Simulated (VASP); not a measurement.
# AlN (P6_3mc) in VASP: single point with LDA

Aim: the single point of AlN with LDA.

Program: VASP 6.6.1. These are calculated values, not measurements. Logs are shortened: lines on timing, memory, paths and dates and some standing lists are left out, and cuts for length are marked.

## (1) The cell of the first run

It takes space group P6_3mc (No. 186, hexagonal). Conventional cell: a = 3.130 Å, b = 3.130 Å, c = 5.018 Å, α = 90.00°, β = 90.00°, γ = 120.00°. Within 2.5 Å of Al (site symmetry 3m) lie 4 N at 1.90 to 1.91 Å. N (site symmetry 3m) has 4 Al at 1.90 to 1.91 Å within 2.5 Å.

## (2) Single point, LDA

INCAR

```
PREC     = Accurate       # precision mode
ENCUT    = 600            # plane-wave cutoff, eV
EDIFF    = 1E-6           # SCF threshold, eV
ISMEAR   = 0              # smearing method
SIGMA    = 0.01           # smearing width, eV
LREAL    = Auto         
LASPH    = True           # aspherical terms in the spheres
NELM     = 120            # most SCF steps
ALGO     = Normal         # electronic algorithm
ISIF     = 2              # what is computed and relaxed
LWAVE    = False          # write WAVECAR
LCHARG   = False          # write CHGCAR
NBANDS   = 86             # bands
GGA_COMPAT= False
```

KPOINTS

```
Automatic mesh
0
Gamma
  1 1 1
  0.25 0.25 0.25
```

POSCAR

```
AlN
1.0
    6.2604124029      0.0000000578      0.0000000000
   -3.1302062515      5.4216761502      0.0000000000
    0.0000000000      0.0000000000     10.0361163407
Al N
16 16
Direct
    0.3333333334      0.1666666666      0.2496174268
    0.1666666666      0.3333333334      0.4996174268
    0.3333333334      0.1666666666      0.7496174268
    0.1666666666      0.3333333334      0.9996174268
    0.3333333334      0.6666666666      0.2496174268
    0.1666666666      0.8333333333      0.4996174268
    0.3333333334      0.6666666666      0.7496174268
    0.1666666666      0.8333333333      0.9996174268
    0.8333333333      0.1666666666      0.2496174268
    0.6666666666      0.3333333334      0.4996174268
    0.8333333333      0.1666666666      0.7496174268
    0.6666666666      0.3333333334      0.9996174268
    0.8333333333      0.6666666666      0.2496174268
    0.6666666666      0.8333333333      0.4996174268
    0.8333333333      0.6666666666      0.7496174268
    0.6666666666      0.8333333333      0.9996174268
    0.3333333334      0.1666666666      0.4403825732
    0.1666666666      0.3333333334      0.1903825732
    0.3333333334      0.1666666666      0.9403825732
    0.1666666666      0.3333333334      0.6903825732
    0.3333333334      0.6666666666      0.4403825732
    0.1666666666      0.8333333333      0.1903825732
    0.3333333334      0.6666666666      0.9403825732
    0.1666666666      0.8333333333      0.6903825732
    0.8333333333      0.1666666666      0.4403825732
    0.6666666666      0.3333333334      0.1903825732
    0.8333333333      0.1666666666      0.9403825732
    0.6666666666      0.3333333334      0.6903825732
    0.8333333333      0.6666666666      0.4403825732
    0.6666666666      0.8333333333      0.1903825732
    0.8333333333      0.6666666666      0.9403825732
    0.6666666666      0.8333333333      0.6903825732
```

Potentials or basis: VASP PAW LDA potentials, release 64 (Al, N).

The run is started by

```
$ cat potpaw_LDA.64/Al/POTCAR potpaw_LDA.64/N/POTCAR > POTCAR
$ mpirun -np 1 vasp_std > vasp.out
```

OUTCAR:

```text
PREC = Accurate
   ENCUT = 600
   EDIFF = 1E-6
   ISMEAR = 0
   LREAL = Auto
   LASPH = True
   NELM = 120
   ISIF = 2

 ion  position               nearest neighbor table
   1  0.333  0.167  0.250-  26 1.90  22 1.90  18 1.90  17 1.91  10 3.09  12 3.09   6 3.09   8 3.09
                             2 3.09   4 3.09   9 3.13  13 3.13   5 3.13   5 3.13  13 3.13   9 3.13
   2  0.167  0.333  0.500-  21 1.90  25 1.90  17 1.90  20 1.91   5 3.09   7 3.09   9 3.09  11 3.09
                             1 3.09   3 3.09   6 3.13  14 3.13  10 3.13  10 3.13  14 3.13   6 3.13
   3  0.333  0.167  0.750-  28 1.90  24 1.90  20 1.90  19 1.91  10 3.09  12 3.09   6 3.09   8 3.09
                             2 3.09   4 3.09  11 3.13  15 3.13   7 3.13   7 3.13  15 3.13  11 3.13
   4  0.167  0.333  1.000-  23 1.90  27 1.90  19 1.90  18 1.91   5 3.09   7 3.09   9 3.09  11 3.09
                             1 3.09   3 3.09   8 3.13  16 3.13  12 3.13  12 3.13  16 3.13   8 3.13
   5  0.333  0.667  0.250-  30 1.90  18 1.90  22 1.90  21 1.91  14 3.09  16 3.09   2 3.09   4 3.09
                             6 3.09   8 3.09  13 3.13   9 3.13   1 3.13   1 3.13   9 3.13  13 3.13
   6  0.167  0.833  0.500-  29 1.90  17 1.90  21 1.90  24 1.91  13 3.09  15 3.09   1 3.09   3 3.09
                             5 3.09   7 3.09   2 3.13  10 3.13  14 3.13  14 3.13  10 3.13   2 3.13
   7  0.333  0.667  0.750-  32 1.90  20 1.90  24 1.90  23 1.91  14 3.09  16 3.09   2 3.09   4 3.09
                             6 3.09   8 3.09  15 3.13  11 3.13   3 3.13   3 3.13  11 3.13  15 3.13
   8  0.167  0.833  1.000-  31 1.90  19 1.90  23 1.90  22 1.91  13 3.09  15 3.09   1 3.09   3 3.09
                             5 3.09   7 3.09   4 3.13  12 3.13  16 3.13  16 3.13  12 3.13   4 3.13
   9  0.833  0.167  0.250-  18 1.90  30 1.90  26 1.90  25 1.91   2 3.09   4 3.09  14 3.09  16 3.09
[... 17 lines left out ...]
  19  0.333  0.167  0.940-  12 1.90   8 1.90   4 1.90   3 1.91
  20  0.167  0.333  0.690-   7 1.90  11 1.90   3 1.90   2 1.91
  21  0.333  0.667  0.440-  14 1.90   2 1.90   6 1.90   5 1.91
  22  0.167  0.833  0.190-  13 1.90   1 1.90   5 1.90   8 1.91
[... 8 lines left out ...]
  31  0.833  0.667  0.940-  12 1.90   8 1.90  16 1.90  15 1.91
  32  0.667  0.833  0.690-   7 1.90  11 1.90  15 1.90  14 1.91

  LATTYP: Found a hexagonal cell.
 ALAT       =     6.2604124029
 C/A-ratio  =     1.6031078617

  Lattice vectors:

 A1 = (   6.2604124029,   0.0000000578,   0.0000000000)
 A2 = (  -3.1302062515,   5.4216761502,   0.0000000000)
 A3 = (   0.0000000000,   0.0000000000,  10.0361163407)

Analysis of symmetry for initial positions (statically):
=====================================================================
 Subroutine PRICEL returns following result:

  LATTYP: Found a hexagonal cell.
 ALAT       =     3.1302062015
 C/A-ratio  =     1.6031078617

  Lattice vectors:

 A1 = (   3.1302062015,   0.0000000289,   0.0000000000)
 A2 = (  -1.5651031261,   2.7108380756,   0.0000000000)
 A3 = (   0.0000000000,   0.0000000000,   5.0180581703)

   8 primitive cells build up your supercell.

 Routine SETGRP: Setting up the symmetry group for a
 hexagonal supercell.

 Subroutine GETGRP returns: Found 12 space group operations
 (whereof  6 operations were pure point group operations)
 out of a pool of 24 trial point group operations.

The static configuration has the point symmetry C_3v.
 The point group associated with its full space group is C_6v.

Analysis of symmetry for dynamics (positions and initial velocities):
=====================================================================
 Subroutine PRICEL returns following result:

  LATTYP: Found a hexagonal cell.
 ALAT       =     3.1302062015
 C/A-ratio  =     1.6031078617

  Lattice vectors:

 A1 = (   3.1302062015,   0.0000000289,   0.0000000000)
 A2 = (  -1.5651031261,   2.7108380756,   0.0000000000)
 A3 = (   0.0000000000,   0.0000000000,   5.0180581703)

   8 primitive cells build up your supercell.

 Routine SETGRP: Setting up the symmetry group for a
 hexagonal supercell.

 Subroutine GETGRP returns: Found 12 space group operations
 (whereof  6 operations were pure point group operations)
 out of a pool of 24 trial point group operations.

The dynamic configuration has the point symmetry C_3v.
 The point group associated with its full space group is C_6v.

 Subroutine INISYM returns: Found 12 space group operations
 (whereof  6 operations are pure point group operations),
 and found     8 'primitive' translations

----------------------------------------------------------------------------------------

                                     Primitive cell

  volume of cell :      42.5806

  direct lattice vectors                    reciprocal lattice vectors
     3.130206201  0.000000029  0.000000000     0.319467770  0.184444807  0.000000000
    -1.565103126  2.710838076  0.000000000    -0.000000003  0.368889608  0.000000000
     0.000000000  0.000000000  5.018058170     0.000000000  0.000000000  0.199280273

  length of vectors
     3.130206201  3.130206202  5.018058170     0.368889608  0.368889608  0.199280273

  position of ions in fractional coordinates (direct lattice)
     0.666666667  0.333333333  0.499234854
     0.333333333  0.666666667  0.999234854
     0.666666667  0.333333333  0.880765146
     0.333333333  0.666666667  0.380765146

  ion indices of the primitive-cell ions
   primitive index   ion index
                 1           1
                 2           2
                 3          17
                 4          18

----------------------------------------------------------------------------------------

 KPOINTS: Automatic mesh

Automatic generation of k-mesh.
 Grid dimensions read from file:
 generate k-points for:    1    1    1

 Generating k-lattice:

  Cartesian coordinates                     Fractional coordinates (reciprocal lattice)
     0.159733885  0.092222403  0.000000000     1.000000000  0.000000000  0.000000000
    -0.000000002  0.184444804  0.000000000     0.000000000  1.000000000  0.000000000
     0.000000000  0.000000000  0.099640136     0.000000000  0.000000000  1.000000000

  Length of vectors
     0.184444804  0.184444804  0.099640136

  Shift w.r.t. Gamma in fractional coordinates (k-lattice)
     0.250000000  0.250000000  0.250000000

 Subroutine IBZKPT returns following result:
 ===========================================

 Found      1 irreducible k-points:

 Following reciprocal coordinates:
            Coordinates               Weight
  0.250000  0.250000  0.250000     12.000000
   k-points           NKPTS =      1   k-points in BZ     NKDIM =      1   number of bands    NBANDS=     86
   number of dos      NEDOS =    301   number of ions     NIONS =     32
   total plane-waves  NPLWV = 200000
   dimension x,y,z NGX =    50 NGY =   50 NGZ =   80
   dimension x,y,z NGXF=   100 NGYF=  100 NGZF=  160
   ions per type =              16  16
   NGX,Y,Z   is equivalent  to a cutoff of  13.28, 13.28, 13.25 a.u.
   NGXF,Y,Z  is equivalent  to a cutoff of  26.56, 26.56, 26.50 a.u.
 SYSTEM =  unknown system
   PREC   = accura    normal or accurate (medium, high low for compatibility)
   ISTART =      0    job   : 0-new  1-cont  2-samecut
   ICHARG =      2    charge: 1-file 2-atom 10-const
   ISPIN  =      1    spin polarized calculation?
   LNONCOLLINEAR =      F non collinear calculations
   LSORBIT =      F    spin-orbit coupling
   LASPH  =      T    aspherical Exc in radial PAW
   ENCUT  =  600.0 eV  44.10 Ry    6.64 a.u.  12.50 12.50 20.04*2*pi/ulx,y,z
   NELM   =    120;   NELMIN=  2; NELMDL= -5     # of ELM steps
   EDIFF  = 0.1E-05   stopping-criterion for ELM
   LREAL  =      T    real-space projection
   EDIFFG = 0.1E-04   stopping-criterion for IOM
   NSW    =      0    number of steps for IOM
   IBRION =     -1    ionic relax: 0-MD 1-quasi-New 2-CG
   NFREE  =      0    steps in history (QN), initial steepest desc. (CG)
   ISIF   =      2    stress and relaxation
   ISYM   =      2    0-nonsym 1-usesym 2-fastsym
   POTIM  = 0.5000    time-step for ionic-motion
   TEBEG  =    0.0;   TEEND  =   0.0 temperature during run
   PSTRESS=    0.0 pullay stress
   NELECT =     128.0000    total number of electrons
   NUPDOWN=      -1.0000    fix difference up-down
   EMIN   =  10.00;   EMAX   =-10.00  energy-range for DOS
   EFERMI =   0.00;   METHOD = LEGACY
   ISMEAR =     0;   SIGMA  =   0.01  broadening in eV -4-tet -1-fermi 0-gaus
   EFERMI_NEDOS =   21; number of points for ismear=-14 and -15
   IALGO  =     38    algorithm
   IMIX   =      4    mixing-type and parameters
     AMIX     =   0.40;   BMIX     =  1.00
     AMIX_MAG =   1.60;   BMIX_MAG =  1.00
  volume/ion in A,a.u.               =      10.65        71.84
  Fermi-wavevector in a.u.,A,eV,Ry     =   1.181347  2.232422 18.988023  1.395580
  Thomas-Fermi vector in A             =   2.317622
   LORBIT       =      0    0 simple, 1 ext, 2 COOP (PROOUT), +10 PAW based schemes
   GGA     = CA    functional components
   LHFCALC =     F    Hartree Fock is set to
   AEXX    =    0.0000 exact exchange contribution
   IVDW    =     0    specifies the selected vdW correction
   LEPSILON=     F    determine dielectric tensor
   LRPA    =     F    only Hartree local field effects (RPA)
 non-spin polarized calculation
 Gauss-broadening in eV      SIGMA  =   0.01
  energy-cutoff  :      600.00
  volume of cell :      340.65
 maximum number of plane-waves:     11356
 NGX is ok and might be reduce to    50

 number of electron     128.0000010 magnetization

 Free energy of the ion-electron system (eV)
  ---------------------------------------------------
  ext. energy  EPLUGINS =         0.00000000
  ---------------------------------------------------
  free energy    TOTEN  =      -265.55369166 eV

  energy without entropy =     -265.55369166  energy(sigma->0) =     -265.55369166

 E-fermi :   5.3821     XC(G=0): -11.1710

 val. band max:        5.3044546498   @ k =   0.2500   0.2500   0.2500
 cond. band min:      10.9191710567   @ k =   0.2500   0.2500   0.2500
 fundamental gap:      5.6147164068
 Fermi energy:         5.3821494174

 k-point     1 :       0.2500    0.2500    0.2500
  band No.  band energies     occupation
      1      -8.6307      2.00000
      2      -8.2150      2.00000
      3      -7.9807      2.00000
      4      -7.9807      2.00000
      5      -7.6336      2.00000
      6      -7.6336      2.00000
[... 68 lines left out ...]
     75      12.6006      0.00000
     76      12.6006      0.00000
 [bands above 76 left out]

------------------------ aborting loop because EDIFF is reached ----------------------------------------

  FORCE on cell =-STRESS in cart. coord.  units (eV):
  Direction    XX          YY          ZZ          XY          YZ          ZX
  --------------------------------------------------------------------------------------
  -------------------------------------------------------------------------------------
  Total      -19.9891925    -19.9891925    -11.9797736     -0.0000000      0.0000000      0.0000000
  in kB      -94.0164021    -94.0164021    -56.3452081     -0.0000000      0.0000000      0.0000000
  external PRESSURE =     -81.4593375 kB  Pullay stress =       0.0000000 kB

 VOLUME and BASIS-vectors are now :
 -----------------------------------------------------------------------------
  energy-cutoff  :      600.00
  volume of cell :      340.65
      direct lattice vectors                 reciprocal lattice vectors
     6.260412403  0.000000058  0.000000000     0.159733885  0.092222403  0.000000000
    -3.130206252  5.421676150  0.000000000    -0.000000002  0.184444804  0.000000000
     0.000000000  0.000000000 10.036116341     0.000000000  0.000000000  0.099640136

 POSITION                                       TOTAL-FORCE (eV/Angst)
 -----------------------------------------------------------------------------------
      1.56510      0.90361      2.50519         0.000000     -0.000000      0.113045
     -0.00000      1.80723      5.01422         0.000000      0.000000      0.113045
      1.56510      0.90361      7.52325         0.000000      0.000000      0.113045
     -0.00000      1.80723     10.03228         0.000000      0.000000      0.113045
     -0.00000      3.61445      2.50519         0.000000      0.000000      0.113045
     -1.56510      4.51806      5.01422         0.000000      0.000000      0.113045
[... 24 lines left out ...]
      3.13021      3.61445      9.43779        -0.000000     -0.000000     -0.113045
      1.56510      4.51806      6.92876         0.000000     -0.000000     -0.113045
 -----------------------------------------------------------------------------------
    total drift:                               -0.000000      0.000001      0.057542

  FREE ENERGIE OF THE ION-ELECTRON SYSTEM (eV)
  ---------------------------------------------------
  free  energy   TOTEN  =      -265.5536916634 eV

  energy  without entropy=     -265.5536916634  energy(sigma->0) =     -265.55369166
```

It used 82 s of CPU time on 1 thread of Intel Xeon 8481C (shared host).

What came out:

| Property | Result |
| --- | --- |
| Free energy | -265.5537 eV |
| Pressure | -8.1 GPa |
| Largest force | 0.113 eV/Å |
| Band gap on the k mesh | 5.61 eV |

Forces in eV/Å, atoms in the order of the input:
```
Al   0.000  0.000  0.113
Al   0.000  0.000  0.113
Al   0.000  0.000  0.113
Al   0.000  0.000  0.113
Al   0.000  0.000  0.113
Al   0.000  0.000  0.113
Al   0.000  0.000  0.113
Al   0.000  0.000  0.113
Al   0.000  0.000  0.113
Al   0.000  0.000  0.113
Al   0.000  0.000  0.113
Al   0.000  0.000  0.113
Al   0.000  0.000  0.113
Al   0.000  0.000  0.113
Al   0.000  0.000  0.113
Al   0.000  0.000  0.113
N    0.000  0.000 -0.113
N    0.000  0.000 -0.113
N    0.000  0.000 -0.113
N    0.000  0.000 -0.113
N    0.000  0.000 -0.113
N    0.000  0.000 -0.113
N    0.000  0.000 -0.113
N    0.000  0.000 -0.113
N    0.000  0.000 -0.113
N    0.000  0.000 -0.113
N    0.000  0.000 -0.113
N    0.000  0.000 -0.113
N    0.000  0.000 -0.113
N    0.000  0.000 -0.113
N    0.000  0.000 -0.113
N    0.000  0.000 -0.113
```

Caveat: the k points lie up to 1.16 Å⁻¹ apart; a shifted mesh leaves out Γ, where band edges can lie.
